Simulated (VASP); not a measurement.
# Co3Sn2 (P-6m2) in VASP: notebook

Runs on Co3Sn2. Level: PBEsol. Tasks: single point, relaxation of cell and atoms.

Everything below comes from runs of VASP 6.6.1. Logs are shortened: lines on timing, memory, paths and dates and some standing lists are left out, and cuts for length are marked.

### 1 The cell of the first run

Symmetry: P-6m2, No. 187, hexagonal system. Conventional cell: a = 4.173 Å, b = 4.173 Å, c = 5.031 Å, α = 90.00°, β = 90.00°, γ = 120.00°. Co (site symmetry 3m) has 5 Co at 2.48 to 2.73 Å and 6 Sn at 2.71 to 2.73 Å within 3.3 Å. Co (site symmetry -6m2) has 5 Sn at 2.41 to 2.52 Å and 6 Co at 2.73 Å within 3.2 Å. Within 3.3 Å of Sn (site symmetry -6m2) lie 8 Co at 2.52 to 2.71 Å. Sn (site symmetry -6m2) has 9 Co at 2.41 to 2.73 Å within 3.2 Å.

### 2 Single point, PBEsol, collinear spin, ferromagnetic start

INCAR reads:

```
SYSTEM = Co3Sn2
ALGO = Normal
EDIFF = 1E-6
ENCUT = 520
GGA = PS
ISIF = 2
ISMEAR = 0
ISPIN = 2
LASPH = .True.
LCHARG = .False.
LMAXMIX = 4
LORBIT = 11
LREAL = .False.
LWAVE = .False.
MAGMOM = 1.25 1.25 0.55 0 0
NBANDS = 40
NELM = 150
PREC = Accurate
SIGMA = 0.1
```

KPOINTS reads:

```
k-points
0
Gamma
  3 3 2
  0 0 0
```

POSCAR reads:

```
Co3Sn2
1.0
    4.1734728957      0.0000000000      0.0000000000
   -2.0867364479      3.6143335496      0.0000000000
    0.0000000000      0.0000000000      5.0312540309
Co Sn
3 2
Direct
    0.0000000000      0.0000000000      0.7460613733
    0.0000000000      0.0000000000      0.2539386267
    0.6666666667      0.3333333333      0.0000000000
    0.6666666667      0.3333333333      0.5000000000
    0.3333333333      0.6666666667      0.0000000000
```

Potentials or basis: VASP PAW PBE potentials, release 64 (Co, Sn_d).

Command:

```console
cat potpaw_PBE.64/Co/POTCAR potpaw_PBE.64/Sn_d/POTCAR > POTCAR
mpirun -np 1 vasp_std > vasp.out
```

OUTCAR:

```text
SYSTEM = Co3Sn2
   EDIFF = 1E-6
   ENCUT = 520
   GGA = PS
   ISIF = 2
   ISMEAR = 0
   ISPIN = 2
   LASPH = .True.
   LORBIT = 11
   LREAL = .False.
   NELM = 150
   PREC = Accurate

 ion  position               nearest neighbor table
   1  0.000  0.000  0.746-   2 2.48   2 2.56   4 2.71   4 2.71   4 2.71   5 2.73   3 2.73   3 2.73
                             5 2.73   3 2.73   5 2.73
   2  0.000  0.000  0.254-   1 2.48   1 2.56   4 2.71   4 2.71   4 2.71   3 2.73   5 2.73   3 2.73
                             5 2.73   3 2.73   5 2.73
   3  0.667  0.333  0.000-   5 2.41   5 2.41   5 2.41   4 2.52   4 2.52   1 2.73   2 2.73   1 2.73
                             2 2.73   1 2.73   2 2.73
   4  0.667  0.333  0.500-   3 2.52   3 2.52   1 2.71   2 2.71   1 2.71   2 2.71   1 2.71   2 2.71
                             5 3.48   5 3.48   5 3.48   5 3.48   5 3.48   5 3.48
   5  0.333  0.667  0.000-   3 2.41   3 2.41   3 2.41   1 2.73   2 2.73   2 2.73   1 2.73   2 2.73
                             1 2.73   4 3.48   4 3.48   4 3.48   4 3.48   4 3.48   4 3.48

  LATTYP: Found a hexagonal cell.
 ALAT       =     4.1734728957
 C/A-ratio  =     1.2055317374

  Lattice vectors:

 A1 = (   4.1734728957,   0.0000000000,   0.0000000000)
 A2 = (  -2.0867364479,   3.6143335496,   0.0000000000)
 A3 = (   0.0000000000,   0.0000000000,   5.0312540309)

Analysis of symmetry for initial positions (statically):
=====================================================================
 Subroutine PRICEL returns:
 Original cell was already a primitive cell.

 Routine SETGRP: Setting up the symmetry group for a
 hexagonal supercell.

 Subroutine GETGRP returns: Found 12 space group operations
 (whereof 12 operations were pure point group operations)
 out of a pool of 24 trial point group operations.

The static configuration has the point symmetry D_3h.

Analysis of symmetry for dynamics (positions and initial velocities):
=====================================================================
 Subroutine PRICEL returns:
 Original cell was already a primitive cell.

 Routine SETGRP: Setting up the symmetry group for a
 hexagonal supercell.

 Subroutine GETGRP returns: Found 12 space group operations
 (whereof 12 operations were pure point group operations)
 out of a pool of 24 trial point group operations.

The dynamic configuration has the point symmetry D_3h.

Analysis of structural, dynamic, and magnetic symmetry:
=====================================================================
 Subroutine PRICEL returns:
 Original cell was already a primitive cell.

 Routine SETGRP: Setting up the symmetry group for a
 hexagonal supercell.

 Subroutine GETGRP returns: Found 12 space group operations
 (whereof 12 operations were pure point group operations)
 out of a pool of 24 trial point group operations.

The overall configuration has the point symmetry D_3h.

 Subroutine INISYM returns: Found 12 space group operations
 (whereof 12 operations are pure point group operations),
 and found     1 'primitive' translations

----------------------------------------------------------------------------------------

                                     Primitive cell

  volume of cell :      75.8931

  direct lattice vectors                    reciprocal lattice vectors
     4.173472896  0.000000000  0.000000000     0.239608601  0.138338090  0.000000000
    -2.086736448  3.614333550  0.000000000     0.000000000  0.276676180  0.000000000
     0.000000000  0.000000000  5.031254031     0.000000000  0.000000000  0.198757605

  length of vectors
     4.173472896  4.173472896  5.031254031     0.276676180  0.276676180  0.198757605

  position of ions in fractional coordinates (direct lattice)
     0.000000000  0.000000000  0.746061373
     0.000000000  0.000000000  0.253938627
     0.666666667  0.333333333  0.000000000
     0.666666667  0.333333333  0.500000000
     0.333333333  0.666666667  0.000000000

  ion indices of the primitive-cell ions
   primitive index   ion index
                 1           1
                 2           2
                 3           3
                 4           4
                 5           5

----------------------------------------------------------------------------------------

 KPOINTS: k-points

Automatic generation of k-mesh.
 Grid dimensions read from file:
 generate k-points for:    3    3    2

 Generating k-lattice:

  Cartesian coordinates                     Fractional coordinates (reciprocal lattice)
     0.079869534  0.046112697  0.000000000     0.333333333 -0.000000000  0.000000000
     0.000000000  0.092225393  0.000000000     0.000000000  0.333333333  0.000000000
     0.000000000  0.000000000  0.099378802     0.000000000  0.000000000  0.500000000

  Length of vectors
     0.092225393  0.092225393  0.099378802

  Shift w.r.t. Gamma in fractional coordinates (k-lattice)
     0.000000000  0.000000000  0.000000000

 Subroutine IBZKPT returns following result:
 ===========================================

 Found      6 irreducible k-points:

 Following reciprocal coordinates:
            Coordinates               Weight
  0.000000  0.000000  0.000000      1.000000
  0.333333  0.000000  0.000000      6.000000
  0.333333  0.333333  0.000000      2.000000
  0.000000  0.000000  0.500000      1.000000
  0.333333  0.000000  0.500000      6.000000
  0.333333  0.333333  0.500000      2.000000
   k-points           NKPTS =      6   k-points in BZ     NKDIM =      6   number of bands    NBANDS=     40
   number of dos      NEDOS =    301   number of ions     NIONS =      5
   total plane-waves  NPLWV =  40960
   dimension x,y,z NGX =    32 NGY =   32 NGZ =   40
   dimension x,y,z NGXF=    64 NGYF=   64 NGZF=   80
   ions per type =               3   2
   NGX,Y,Z   is equivalent  to a cutoff of  12.75, 12.75, 13.22 a.u.
   NGXF,Y,Z  is equivalent  to a cutoff of  25.49, 25.49, 26.43 a.u.
 SYSTEM =  Co3Sn2
   PREC   = accura    normal or accurate (medium, high low for compatibility)
   ISTART =      0    job   : 0-new  1-cont  2-samecut
   ICHARG =      2    charge: 1-file 2-atom 10-const
   ISPIN  =      2    spin polarized calculation?
   LNONCOLLINEAR =      F non collinear calculations
   LSORBIT =      F    spin-orbit coupling
   LASPH  =      T    aspherical Exc in radial PAW
   ENCUT  =  520.0 eV  38.22 Ry    6.18 a.u.   7.76  7.76  9.35*2*pi/ulx,y,z
   NELM   =    150;   NELMIN=  2; NELMDL= -5     # of ELM steps
   EDIFF  = 0.1E-05   stopping-criterion for ELM
   LREAL  =      F    real-space projection
   EDIFFG = 0.1E-04   stopping-criterion for IOM
   NSW    =      0    number of steps for IOM
   IBRION =     -1    ionic relax: 0-MD 1-quasi-New 2-CG
   NFREE  =      0    steps in history (QN), initial steepest desc. (CG)
   ISIF   =      2    stress and relaxation
   ISYM   =      2    0-nonsym 1-usesym 2-fastsym
   POTIM  = 0.5000    time-step for ionic-motion
   TEBEG  =    0.0;   TEEND  =   0.0 temperature during run
   PSTRESS=    0.0 pullay stress
   NELECT =      55.0000    total number of electrons
   NUPDOWN=      -1.0000    fix difference up-down
   EMIN   =  10.00;   EMAX   =-10.00  energy-range for DOS
   EFERMI =   0.00;   METHOD = LEGACY
   ISMEAR =     0;   SIGMA  =   0.10  broadening in eV -4-tet -1-fermi 0-gaus
   EFERMI_NEDOS =   21; number of points for ismear=-14 and -15
   IALGO  =     38    algorithm
   IMIX   =      4    mixing-type and parameters
     AMIX     =   0.40;   BMIX     =  1.00
     AMIX_MAG =   1.60;   BMIX_MAG =  1.00
  volume/ion in A,a.u.               =      15.18       102.43
  Fermi-wavevector in a.u.,A,eV,Ry     =   1.470489  2.778821 29.420383  2.162337
  Thomas-Fermi vector in A             =   2.585739
   LORBIT       =     11    0 simple, 1 ext, 2 COOP (PROOUT), +10 PAW based schemes
   GGA     = PS    functional components
   LHFCALC =     F    Hartree Fock is set to
   AEXX    =    0.0000 exact exchange contribution
   IVDW    =     0    specifies the selected vdW correction
   LEPSILON=     F    determine dielectric tensor
   LRPA    =     F    only Hartree local field effects (RPA)
 spin polarized calculation
 Gauss-broadening in eV      SIGMA  =   0.10
  energy-cutoff  :      520.00
  volume of cell :       75.89
 maximum number of plane-waves:      2053
 NGX is ok and might be reduce to    32

 number of electron      55.0000006 magnetization       3.6868670

 Free energy of the ion-electron system (eV)
  ---------------------------------------------------
  ext. energy  EPLUGINS =         0.00000000
  ---------------------------------------------------
  free energy    TOTEN  =       -31.60897614 eV

  energy without entropy =      -31.58241768  energy(sigma->0) =      -31.59569691

 E-fermi :  10.0717     XC(G=0): -12.3822

 val. band max:       10.0691291577   @ k =   0.0000   0.0000   0.0000
 cond. band min:      10.1190514908   @ k =   0.0000   0.0000   0.0000
 fundamental gap:      0.0499223331
 Fermi energy:        10.0717167479

 spin component 1

 k-point     1 :       0.0000    0.0000    0.0000
  band No.  band energies     occupation
      1     -10.9724      1.00000
      2     -10.9215      1.00000
      3     -10.9215      1.00000
      4     -10.8705      1.00000
      5     -10.8705      1.00000
      6     -10.7130      1.00000
[... 31 lines left out ...]
     38      18.3916      0.00000
     39      18.3916      0.00000

 k-point     2 :       0.3333    0.0000    0.0000
  band No.  band energies     occupation
      1     -10.9602      1.00000
      2     -10.9283      1.00000
      3     -10.9218      1.00000
      4     -10.8895      1.00000
      5     -10.8611      1.00000
      6     -10.7022      1.00000
[... 157 lines left out ...]
     38      19.6064      0.00000
     39      19.8090      0.00000

 k-point     6 :       0.3333    0.3333    0.5000
  band No.  band energies     occupation
      1     -10.9491      1.00000
      2     -10.9188      1.00000
      3     -10.9175      1.00000
      4     -10.8790      1.00000
      5     -10.8695      1.00000
      6     -10.6735      1.00000
[... 31 lines left out ...]
     38      19.6718      0.00000
     39      19.7379      0.00000
 Fermi energy:        10.0717167479

 spin component 2

 k-point     1 :       0.0000    0.0000    0.0000
  band No.  band energies     occupation
      1     -10.9783      1.00000
      2     -10.9282      1.00000
      3     -10.9282      1.00000
      4     -10.8777      1.00000
      5     -10.8777      1.00000
      6     -10.7103      1.00000
[... 31 lines left out ...]
     38      18.6136      0.00000
     39      18.6136      0.00000

 k-point     2 :       0.3333    0.0000    0.0000
  band No.  band energies     occupation
      1     -10.9661      1.00000
      2     -10.9349      1.00000
      3     -10.9287      1.00000
      4     -10.8960      1.00000
      5     -10.8680      1.00000
      6     -10.6999      1.00000
[... 157 lines left out ...]
     38      19.8737      0.00000
     39      19.9914      0.00000

 k-point     6 :       0.3333    0.3333    0.5000
  band No.  band energies     occupation
      1     -10.9549      1.00000
      2     -10.9257      1.00000
      3     -10.9245      1.00000
      4     -10.8856      1.00000
      5     -10.8764      1.00000
      6     -10.6717      1.00000
[... 31 lines left out ...]
     38      19.9823      0.00000
     39      19.9869      0.00000
 [bands above 39 left out]

------------------------ aborting loop because EDIFF is reached ----------------------------------------

  FORCE on cell =-STRESS in cart. coord.  units (eV):
  Direction    XX          YY          ZZ          XY          YZ          ZX
  --------------------------------------------------------------------------------------
  -------------------------------------------------------------------------------------
  Total       -0.0411288     -0.0411288      0.0097739      0.0000000      0.0000000      0.0000000
  in kB       -0.8682690     -0.8682690      0.2063370      0.0000000      0.0000000      0.0000000
  external PRESSURE =      -0.5100670 kB  Pullay stress =       0.0000000 kB

 VOLUME and BASIS-vectors are now :
 -----------------------------------------------------------------------------
  energy-cutoff  :      520.00
  volume of cell :       75.89
      direct lattice vectors                 reciprocal lattice vectors
     4.173472896  0.000000000  0.000000000     0.239608601  0.138338090  0.000000000
    -2.086736448  3.614333550  0.000000000     0.000000000  0.276676180  0.000000000
     0.000000000  0.000000000  5.031254031     0.000000000  0.000000000  0.198757605

 POSITION                                       TOTAL-FORCE (eV/Angst)
 -----------------------------------------------------------------------------------
      0.00000      0.00000      3.75362        -0.000000     -0.000000      0.000774
      0.00000      0.00000      1.27763         0.000000     -0.000000     -0.000774
      2.08674      1.20478      0.00000        -0.000000      0.000000      0.000000
      2.08674      1.20478      2.51563         0.000000     -0.000000      0.000000
     -0.00000      2.40956      0.00000        -0.000000     -0.000000      0.000000
 -----------------------------------------------------------------------------------
    total drift:                               -0.000004      0.000002     -0.000000

  FREE ENERGIE OF THE ION-ELECTRON SYSTEM (eV)
  ---------------------------------------------------
  free  energy   TOTEN  =       -31.6089761446 eV

  energy  without entropy=      -31.5824176842  energy(sigma->0) =      -31.59569691

 total charge

# of ion       s       p       d       tot
------------------------------------------
    1        0.401   0.441   7.321   8.163
    2        0.401   0.441   7.321   8.163
    3        0.436   0.549   7.517   8.502
    4        1.101   1.268  10.066  12.434
    5        1.131   1.335  10.105  12.571
--------------------------------------------------
tot          3.470   4.034  42.330  49.834

 magnetization (x)

# of ion       s       p       d       tot
------------------------------------------
    1        0.008   0.009   1.391   1.408
    2        0.008   0.009   1.391   1.408
    3        0.005   0.006   0.902   0.913
    4       -0.001  -0.009  -0.007  -0.017
    5       -0.002  -0.041   0.002  -0.042
--------------------------------------------------
tot          0.018  -0.026   3.679   3.671
```

Run time: 54 s. Hardware: 1 thread of Intel Xeon Platinum 8259CL at 2.50GHz (Skylake/Cascade Lake), shared host; peak memory 0.23 GiB.

Results:

| Item | Value |
| --- | --- |
| Free energy | -31.6090 eV |
| Pressure | -0.1 GPa |
| Net moment | 3.69 μB per cell |
| Site moments | Co +1.41, +0.91 (each value once); Sn -0.02, -0.04 μB |
| Valence electrons inside the program's atomic spheres | Co 8.16, 8.50 (each value once); Sn 12.43, 12.57 |

Caveat: the k points lie up to 0.62 Å⁻¹ apart; the PAW data sets were made with another functional, which shifts forces and pressure a little; spin-orbit coupling is left out, which moves the levels of the heavy elements.

(Continued in part 2 of 3.)
